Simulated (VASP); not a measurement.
Input of a VASP 6.6.1 run:

INCAR

```
  PREC = Accurate
  ENCUT = 600
  EDIFF = 1E-7
  ISMEAR = 0
  SIGMA = 0.15
  LREAL = F
  LASPH = T
  NELM = 120
  ALGO = Normal
  ISIF = 3
  LWAVE = F
  LCHARG = F
  GGA = PE
  IBRION = 2
  NSW = 36
  EDIFFG = -0.08
  GGA_COMPAT = F
  NELMIN = 4
```

KPOINTS

```
regular mesh
0
Gamma
  3 3 3
```

File POSCAR:

```
PtF2
1.0
    4.4801372200      0.0000000000      0.0000000000
    0.0000000000      4.4801372200      0.0000000000
    0.0000000000      0.0000000000      4.4801372200
Pt F
2 4
Direct
    0.0000000000      0.0000000000      0.0000000000
    0.5000000000      0.5000000000      0.5000000000
    0.2500000000      0.2500000000      0.2500000000
    0.7500000000      0.7500000000      0.2500000000
    0.7500000000      0.2500000000      0.7500000000
    0.2500000000      0.7500000000      0.7500000000
```

Potentials or basis: VASP PAW PBE potentials, release 64 (Pt, F).

Run with:

```sh
$ cat potpaw_PBE.64/Pt/POTCAR potpaw_PBE.64/F/POTCAR > POTCAR
$ mpirun -np 1 vasp_std > vasp.out
```

(1) Predict the relaxed cell.

(2) What does it give for the space group after relaxing (to 0.1 Å)?

Results:

(1) a = 4.862 Å, b = 4.862 Å, c = 4.862 Å, α = 90.00°, β = 90.00°, γ = 90.00°.

(2) Pn-3m (No. 224).

Caveat: the k points lie up to 0.43 Å⁻¹ apart in the final cell.

Cost: the PBE cell relaxation behind this (6 atoms in its input) took 42 s of wall time on one MPI rank of Intel Xeon (Emerald Rapids). The host was shared, so the time is rough.
